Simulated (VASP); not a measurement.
ZnO5: single point with r2SCAN

The system is ZnO5.

```
Zn O
1.0
     3.29958    0.00000    0.00000
    -1.64979    2.85752    0.00000
     0.00000    0.00000   12.43839
Zn O
1 5
Cartesian
  0.0000 0.0000 0.1748
  1.6498 0.9525 3.5459
  1.6498 0.9525 4.7648
  0.0000 0.0000 7.6866
  0.0000 0.0000 8.9051
  0.0000 1.9050 0.1728
```

```
Program             : VASP 6.6.1
Task                : single point
Functional          : r2SCAN
Potentials or basis : VASP PAW PBE potentials, release 64 (Zn, O)
Cutoff              : 520 eV
k mesh              : 12 × 12 × 4
Occupations         : gaussian, width 0.01 eV
Spin                : no spin polarisation
```

```
Pressure               : -3.5 GPa
Largest force          : 0.604 eV/Å
Band gap on the k mesh : zero (bands 21 and 22 overlap by 0.54 eV)
```

Forces on the atoms (eV/Å):
```
Zn   0.000  0.000  0.051
O    0.000  0.000 -0.604
O    0.000  0.000  0.582
O    0.000  0.000 -0.587
O    0.000  0.000  0.574
O    0.000  0.000 -0.017
```

Stress tensor (GPa, compression positive):
```
-5.78  0.00  0.00
 0.00 -5.78  0.00
 0.00  0.00  1.06
```

Levels at points of the mesh, in eV from the Fermi level:
| k point | band 18 | band 19 | band 20 | band 21 | band 22 | band 23 | band 24 | band 25 |
| --- | --- | --- | --- | --- | --- | --- | --- | --- |
| (0.00, 0.00, 0.00) | 0.11 | 0.11 | 0.30 | 0.30 | 0.33 | 0.33 | 2.39 | 5.93 |
| (0.50, 0.00, 0.00) | -1.72 | -0.80 | -0.55 | -0.44 | 0.12 | 0.19 | 6.79 | 7.03 |
| (0.00, 0.00, 0.50) | 0.11 | 0.11 | 0.30 | 0.30 | 0.33 | 0.33 | 2.40 | 5.90 |
| (0.50, 0.00, 0.50) | -1.72 | -0.81 | -0.52 | -0.46 | 0.12 | 0.19 | 6.78 | 7.04 |

It took 41 min on 1 thread of Intel Xeon 8259CL (shared host), peak memory 0.41 GiB.

Caveat: the standard files for N, O and F lose accuracy on very short bonds; the stress differs along the axes, from -6 to 1 GPa; semilocal functionals underestimate gaps, and a narrow one can read as zero; the PAW data sets were made with another functional, which shifts forces and pressure a little.
